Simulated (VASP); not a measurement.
# Pt (Fm-3m) in VASP: single point with PBE

Aim: the single point of Pt with PBE.

Program: VASP 6.6.1. These are calculated values, not measurements. Logs are shortened: lines on timing, memory, paths and dates and some standing lists are left out, and cuts for length are marked.

### Step 1. The cell of the first run

The structure is cubic, space group Fm-3m (No. 225). Conventional cell: a = 3.970 Å, b = 3.970 Å, c = 3.970 Å, α = 90.00°, β = 90.00°, γ = 90.00°. Within 3.7 Å of Pt (site symmetry m-3m) lie 12 Pt at 2.81 Å.

### Step 2. Single point, PBE

INCAR reads:

```
SYSTEM = Pt
PREC = Accurate
ENCUT = 500
EDIFF = 1E-6
ISMEAR = 0
SIGMA = 0.1
LREAL = .FALSE.
LASPH = .TRUE.
NELM = 120
ALGO = Normal
ISIF = 2
LWAVE = .FALSE.
LCHARG = .FALSE.
GGA = PE
NBANDS = 11
GGA_COMPAT = .FALSE.
```

KPOINTS reads:

```
Automatic mesh
0
G
  18 18 18
  0 0 0
```

POSCAR reads:

```
Pt
1.0
    0.0000000000      1.9849661993      1.9849661993
    1.9849661993      0.0000000000      1.9849661993
    1.9849661993      1.9849661993      0.0000000000
Pt
1
Direct
    0.0000000000      0.0000000000      0.0000000000
```

Potentials or basis: VASP PAW PBE potentials, release 64 (Pt).

Launch:

```console
$ cat potpaw_PBE.64/Pt/POTCAR > POTCAR
$ mpirun -np 1 vasp_std > vasp.out
```

OUTCAR:

```text
SYSTEM = Pt
   PREC = Accurate
   ENCUT = 500
   EDIFF = 1E-6
   ISMEAR = 0
   LREAL = .FALSE.
   LASPH = .TRUE.
   NELM = 120
   ISIF = 2
   GGA = PE

 ion  position               nearest neighbor table
   1  0.000  0.000  0.000-

  LATTYP: Found a face centered cubic cell.
 ALAT       =     3.9699323986

  Lattice vectors:

 A1 = (   0.0000000000,   1.9849661993,   1.9849661993)
 A2 = (   1.9849661993,   0.0000000000,   1.9849661993)
 A3 = (   1.9849661993,   1.9849661993,   0.0000000000)

Analysis of symmetry for initial positions (statically):
=====================================================================
 Subroutine PRICEL returns:
 Original cell was already a primitive cell.

 Routine SETGRP: Setting up the symmetry group for a
 face centered cubic supercell.

 Subroutine GETGRP returns: Found 48 space group operations
 (whereof 48 operations were pure point group operations)
 out of a pool of 48 trial point group operations.

The static configuration has the point symmetry O_h .

Analysis of symmetry for dynamics (positions and initial velocities):
=====================================================================
 Subroutine PRICEL returns:
 Original cell was already a primitive cell.

 Routine SETGRP: Setting up the symmetry group for a
 face centered cubic supercell.

 Subroutine GETGRP returns: Found 48 space group operations
 (whereof 48 operations were pure point group operations)
 out of a pool of 48 trial point group operations.

The dynamic configuration has the point symmetry O_h .

 Subroutine INISYM returns: Found 48 space group operations
 (whereof 48 operations are pure point group operations),
 and found     1 'primitive' translations

----------------------------------------------------------------------------------------

                                     Primitive cell

  volume of cell :      15.6419

  direct lattice vectors                    reciprocal lattice vectors
     0.000000000  1.984966199  1.984966199    -0.251893458  0.251893458  0.251893458
     1.984966199  0.000000000  1.984966199     0.251893458 -0.251893458  0.251893458
     1.984966199  1.984966199  0.000000000     0.251893458  0.251893458 -0.251893458

  length of vectors
     2.807166120  2.807166120  2.807166120     0.436292267  0.436292267  0.436292267

  position of ions in fractional coordinates (direct lattice)
     0.000000000  0.000000000  0.000000000

  ion indices of the primitive-cell ions
   primitive index   ion index
                 1           1

----------------------------------------------------------------------------------------

 KPOINTS: Automatic mesh

Automatic generation of k-mesh.
 Grid dimensions read from file:
 generate k-points for:   18   18   18

 Generating k-lattice:

  Cartesian coordinates                     Fractional coordinates (reciprocal lattice)
    -0.013994081  0.013994081  0.013994081     0.055555556  0.000000000  0.000000000
     0.013994081 -0.013994081  0.013994081     0.000000000  0.055555556  0.000000000
     0.013994081  0.013994081 -0.013994081     0.000000000  0.000000000  0.055555556

  Length of vectors
     0.024238459  0.024238459  0.024238459

  Shift w.r.t. Gamma in fractional coordinates (k-lattice)
     0.000000000  0.000000000  0.000000000

 Subroutine IBZKPT returns following result:
 ===========================================

 Found    195 irreducible k-points:

 Following reciprocal coordinates:
            Coordinates               Weight
  0.000000  0.000000  0.000000      1.000000
  0.055556  0.000000  0.000000      8.000000
  0.111111  0.000000  0.000000      8.000000
  0.166667  0.000000  0.000000      8.000000
  0.222222  0.000000  0.000000      8.000000
  0.277778  0.000000  0.000000      8.000000
[... 16 lines left out ...]
 -0.277778  0.055556  0.000000     24.000000
 -0.222222  0.055556  0.000000     24.000000
 [... further k-points ...]
   k-points           NKPTS =    195   k-points in BZ     NKDIM =    195   number of bands    NBANDS=     11
   number of dos      NEDOS =    301   number of ions     NIONS =      1
   total plane-waves  NPLWV =   8000
   dimension x,y,z NGX =    20 NGY =   20 NGZ =   20
   dimension x,y,z NGXF=    40 NGYF=   40 NGZF=   40
   ions per type =               1
   NGX,Y,Z   is equivalent  to a cutoff of  11.84, 11.84, 11.84 a.u.
   NGXF,Y,Z  is equivalent  to a cutoff of  23.69, 23.69, 23.69 a.u.
 SYSTEM =  Pt
   PREC   = accura    normal or accurate (medium, high low for compatibility)
   ISTART =      0    job   : 0-new  1-cont  2-samecut
   ICHARG =      2    charge: 1-file 2-atom 10-const
   ISPIN  =      1    spin polarized calculation?
   LNONCOLLINEAR =      F non collinear calculations
   LSORBIT =      F    spin-orbit coupling
   LASPH  =      T    aspherical Exc in radial PAW
   ENCUT  =  500.0 eV  36.75 Ry    6.06 a.u.   5.12  5.12  5.12*2*pi/ulx,y,z
   NELM   =    120;   NELMIN=  2; NELMDL= -5     # of ELM steps
   EDIFF  = 0.1E-05   stopping-criterion for ELM
   LREAL  =      F    real-space projection
   EDIFFG = 0.1E-04   stopping-criterion for IOM
   NSW    =      0    number of steps for IOM
   IBRION =     -1    ionic relax: 0-MD 1-quasi-New 2-CG
   NFREE  =      0    steps in history (QN), initial steepest desc. (CG)
   ISIF   =      2    stress and relaxation
   ISYM   =      2    0-nonsym 1-usesym 2-fastsym
   POTIM  = 0.5000    time-step for ionic-motion
   TEBEG  =    0.0;   TEEND  =   0.0 temperature during run
   PSTRESS=    0.0 pullay stress
   NELECT =      10.0000    total number of electrons
   NUPDOWN=      -1.0000    fix difference up-down
   EMIN   =  10.00;   EMAX   =-10.00  energy-range for DOS
   EFERMI =   0.00;   METHOD = LEGACY
   ISMEAR =     0;   SIGMA  =   0.10  broadening in eV -4-tet -1-fermi 0-gaus
   EFERMI_NEDOS =   21; number of points for ismear=-14 and -15
   IALGO  =     38    algorithm
   IMIX   =      4    mixing-type and parameters
     AMIX     =   0.40;   BMIX     =  1.00
     AMIX_MAG =   1.60;   BMIX_MAG =  1.00
  volume/ion in A,a.u.               =      15.64       105.56
  Fermi-wavevector in a.u.,A,eV,Ry     =   1.410301  2.665082 27.061281  1.988948
  Thomas-Fermi vector in A             =   2.532269
   LORBIT       =      0    0 simple, 1 ext, 2 COOP (PROOUT), +10 PAW based schemes
   GGA     = PE    functional components
   LHFCALC =     F    Hartree Fock is set to
   AEXX    =    0.0000 exact exchange contribution
   IVDW    =     0    specifies the selected vdW correction
   LEPSILON=     F    determine dielectric tensor
   LRPA    =     F    only Hartree local field effects (RPA)
 non-spin polarized calculation
 Gauss-broadening in eV      SIGMA  =   0.10
  energy-cutoff  :      500.00
  volume of cell :       15.64
 maximum number of plane-waves:       411
   NGX = 11   NGY = 11   NGZ = 11

 number of electron      10.0000002 magnetization

 Free energy of the ion-electron system (eV)
  ---------------------------------------------------
  ext. energy  EPLUGINS =         0.00000000
  ---------------------------------------------------
  free energy    TOTEN  =        -6.09996675 eV

  energy without entropy =       -6.08869407  energy(sigma->0) =       -6.09433041

 E-fermi :  10.5760     XC(G=0): -13.2723

 val. band max:       10.5756586078   @ k =  -0.3333   0.3889   0.1111
 cond. band min:      10.5866035291   @ k =   0.4444   0.1111   0.0000
 fundamental gap:      0.0109449213
 Fermi energy:        10.5759907461

 k-point     1 :       0.0000    0.0000    0.0000
  band No.  band energies     occupation
      1       0.7646      2.00000
      2       7.0053      2.00000
      3       7.0053      2.00000
      4       7.0053      2.00000
      5       9.0335      2.00000
      6       9.0335      2.00000
      7      25.3115      0.00000
      8      30.0716      0.00000
      9      30.0716      0.00000
     10      30.0716      0.00000
     11      35.2842      0.00000

 k-point     2 :       0.0556    0.0000    0.0000
  band No.  band energies     occupation
      1       0.8847      2.00000
      2       6.9530      2.00000
      3       7.0526      2.00000
      4       7.0526      2.00000
      5       9.0075      2.00000
      6       9.0075      2.00000
      7      25.4940      0.00000
      8      29.4054      0.00000
      9      30.2514      0.00000
     10      30.2514      0.00000
     11      35.9989      0.00000

 k-point     3 :       0.1111    0.0000    0.0000
  band No.  band energies     occupation
      1       1.2347      2.00000
      2       6.8186      2.00000
      3       7.1763      2.00000
      4       7.1763      2.00000
      5       8.9523      2.00000
      6       8.9523      2.00000
      7      25.9870      0.00000
      8      28.0046      0.00000
      9      30.7731      0.00000
     10      30.7731      0.00000
     11      36.6272      0.00000

 k-point     4 :       0.1667    0.0000    0.0000
  band No.  band energies     occupation
      1       1.7780      2.00000
      2       6.6679      2.00000
      3       7.3155      2.00000
      4       7.3155      2.00000
      5       8.9391      2.00000
      6       8.9391      2.00000
      7      26.3169      0.00000
      8      26.6731      0.00000
      9      31.5773      0.00000
     10      31.5773      0.00000
     11      35.0389      0.00000
[... 239 lines left out ...]
 k-point    22 :      -0.3333    0.0556    0.0000
  band No.  band energies     occupation
      1       3.6103      2.00000
      2       7.1007      2.00000
      3       7.2073      2.00000
      4       7.6194      2.00000
      5       9.6892      2.00000
      6      10.3898      1.99154
      7      19.9809      0.00000
      8      25.8989      0.00000
      9      29.8571      0.00000
     10      31.8032      0.00000
     11      35.0446      0.00000

 k-point    23 :      -0.2778    0.0556    0.0000
  band No.  band energies     occupation
      1       3.3072      2.00000
      2       6.8510      2.00000
      3       7.2758      2.00000
      4       7.3444      2.00000
      5       9.2253      2.00000
      6       9.9126      2.00000
      7      22.0698      0.00000
      8      26.5599      0.00000
      9      30.7245      0.00000
     10      33.5146      0.00000
     11      33.5254      0.00000

 k-point    24 :      -0.2222    0.0556    0.0000
  band No.  band energies     occupation
      1       2.7517      2.00000
      2       6.5447      2.00000
      3       7.3779      2.00000
      4       7.4414      2.00000
      5       8.8583      2.00000
      6       9.4968      2.00000
      7      24.0556      0.00000
      8      27.0444      0.00000
      9      31.2591      0.00000
     10      32.7731      0.00000
     11      33.9765      0.00000

 [... further k-points ...]

------------------------ aborting loop because EDIFF is reached ----------------------------------------

  FORCE on cell =-STRESS in cart. coord.  units (eV):
  Direction    XX          YY          ZZ          XY          YZ          ZX
  --------------------------------------------------------------------------------------
  -------------------------------------------------------------------------------------
  Total       -0.0429577     -0.0429577     -0.0429577      0.0000000      0.0000000      0.0000000
  in kB       -4.4000988     -4.4000988     -4.4000988      0.0000000      0.0000000      0.0000000
  external PRESSURE =      -4.4000988 kB  Pullay stress =       0.0000000 kB

 VOLUME and BASIS-vectors are now :
 -----------------------------------------------------------------------------
  energy-cutoff  :      500.00
  volume of cell :       15.64
      direct lattice vectors                 reciprocal lattice vectors
     0.000000000  1.984966199  1.984966199    -0.251893458  0.251893458  0.251893458
     1.984966199  0.000000000  1.984966199     0.251893458 -0.251893458  0.251893458
     1.984966199  1.984966199  0.000000000     0.251893458  0.251893458 -0.251893458

 POSITION                                       TOTAL-FORCE (eV/Angst)
 -----------------------------------------------------------------------------------
      0.00000      0.00000      0.00000         0.000000     -0.000000     -0.000000
 -----------------------------------------------------------------------------------
    total drift:                                0.000000      0.000000      0.000000

  FREE ENERGIE OF THE ION-ELECTRON SYSTEM (eV)
  ---------------------------------------------------
  free  energy   TOTEN  =        -6.0999667521 eV

  energy  without entropy=       -6.0886940749  energy(sigma->0) =       -6.09433041
```

Wall time 20 s (1 thread of Intel Xeon 8481C, shared host); peak memory 0.15 GiB.

Results:

* Free energy: -6.1000 eV
* Pressure: -0.4 GPa
* Band gap on the k mesh: zero (bands 5 and 6 overlap by 2.09 eV)

Caveat: spin-orbit coupling is left out, which moves the levels of the heavy elements.
